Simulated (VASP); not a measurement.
A run of VASP 6.6.1 is set up as follows.

The input INCAR:

```
SYSTEM = Al12HCl
  PREC = Accurate
  ENCUT = 400
  EDIFF = 1E-6
  ISMEAR = 0
  SIGMA = 0.15
  LREAL = .False.
  LASPH = .True.
  NELM = 120
  ALGO = Normal
  ISIF = 2
  LWAVE = .False.
  LCHARG = .False.
  GGA = PS
  NBANDS = 35
  GGA_COMPAT = .False.
  NELMDL = -8
```

Contents of KPOINTS:

```
Automatic mesh
0
Gamma
  1 1 1
  0 0 0
```

File POSCAR:

```
Al12HCl
1.0
    5.7275650000      0.0000000000      0.0000000000
    2.8637820000      4.9602170000      0.0000000000
    0.0000000000      0.0000000000     17.6765370000
Al Cl H
12 1 1
Direct
    0.1666666208      0.1666667003      0.0565721668
    0.6666667081      0.1666667003      0.0565721668
    0.1666666712      0.6666665995      0.0565721668
    0.6666667585      0.6666665995      0.0565721668
   -0.1703696305      0.3425285628      0.1754046056
    0.3226146503      0.3445927870      0.1802811829
   -0.1717301000      0.8319998903      0.1744957737
    0.3254406639      0.8415226592      0.1706619345
    0.0051871735      0.0018573784      0.2915477732
    0.4991935825     -0.0137439552      0.2906974369
   -0.0212909371      0.5218310005      0.2952781419
    0.5025269329      0.5369847730      0.2900733894
   -0.5037944885      1.2741736904      0.3858186703
    0.3425961057     -0.1589605858      0.3493567207
```

Potentials or basis: VASP PAW PBE potentials, release 64 (Al, Cl, H).

Run with:

```sh
$ cat potpaw_PBE.64/Al/POTCAR potpaw_PBE.64/Cl/POTCAR potpaw_PBE.64/H/POTCAR > POTCAR
$ mpirun -np 1 vasp_gam > vasp.out
```

Question: What does it give for the largest force?

Answer: 0.362 eV/Å.

Forces on the atoms (eV/Å):
```
Al  -0.066 -0.172 -0.097
Al   0.007  0.003  0.231
Al   0.120  0.221 -0.097
Al  -0.094  0.100 -0.335
Al   0.036  0.025 -0.004
Al  -0.017  0.015 -0.010
Al   0.008 -0.013  0.032
Al   0.003 -0.002  0.004
Al   0.017 -0.013  0.032
Al   0.033  0.031  0.028
Al  -0.018 -0.029  0.028
Al  -0.017  0.005  0.031
Cl   0.027 -0.195  0.069
H   -0.037  0.024  0.090
```

Caveat: the k points lie up to 1.27 Å⁻¹ apart, too coarse for converged energies, forces and pressures; there is no dipole correction, which matters where the two faces differ; the PAW data sets were made with another functional, which shifts forces and pressure a little.

Run time: the PBEsol single point behind this (14 atoms in its input) needed 58 s on one MPI rank of Intel Xeon 8481C. The host was shared with other jobs, which can slow a run.
